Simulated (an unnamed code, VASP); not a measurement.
## Two plane-wave programs on H4C2O

```
CELL_PARAMETERS angstrom
8.38100 0.00000 0.00000
0.00000 5.92626 0.00000
0.00000 0.00000 26.87115
ATOMIC_POSITIONS crystal
C 0.50107 0.46787 0.63460
C 0.45387 0.22986 0.64321
O 0.47065 0.07390 0.61383
H 0.39424 0.56185 0.62204
H 0.59198 0.48488 0.60544
H 0.54061 0.54716 0.66944
H 0.39562 0.19299 0.67977
```

Alike in both runs: task single point; functional PBE; k mesh 2 × 3 × 1; occupations gaussian, width 0.05 eV; no spin polarisation.

|  | VASP | unnamed code |
| --- | --- | --- |
| version | VASP 6.6.1 | unnamed code |
| potentials or method | VASP PAW PBE potentials, release 64 (C_h, O_h, H_h) | scalar-relativistic, plane waves, PAW |
| plane-wave cutoff (eV) | 1000 | 420 |
| valence electrons in the cell | 18 | 18 |

|  | VASP | unnamed code | unnamed code less VASP |
| --- | --- | --- | --- |
| gap on the k mesh at the Fermi level (eV) | 3.72 | 3.72 | -0.006 |
| least direct gap on the mesh (eV) | 3.72 | 3.72 | -0.006 |
| rms of the force components (eV/Å) | 0.258 | 0.262 | +0.0042 |

Atom by atom the forces differ by 0.006 eV/Å (rms over components). The functional is the same, so the differences come from potentials, cutoffs and numerics.

Time and hardware:

- unnamed code: 3.5 s of wall time on 4 threads of an AMD EPYC 7R13 (Zen 3), started by `dft run input.yaml --threads 4 --pin off --max-ram 12288MiB --backend cpu --events-out ev --progress --plain --runs-dir out`.

Each run was timed once on a shared host, so it is rough. A time includes anything else that the run computed. The unnamed code was a development build.
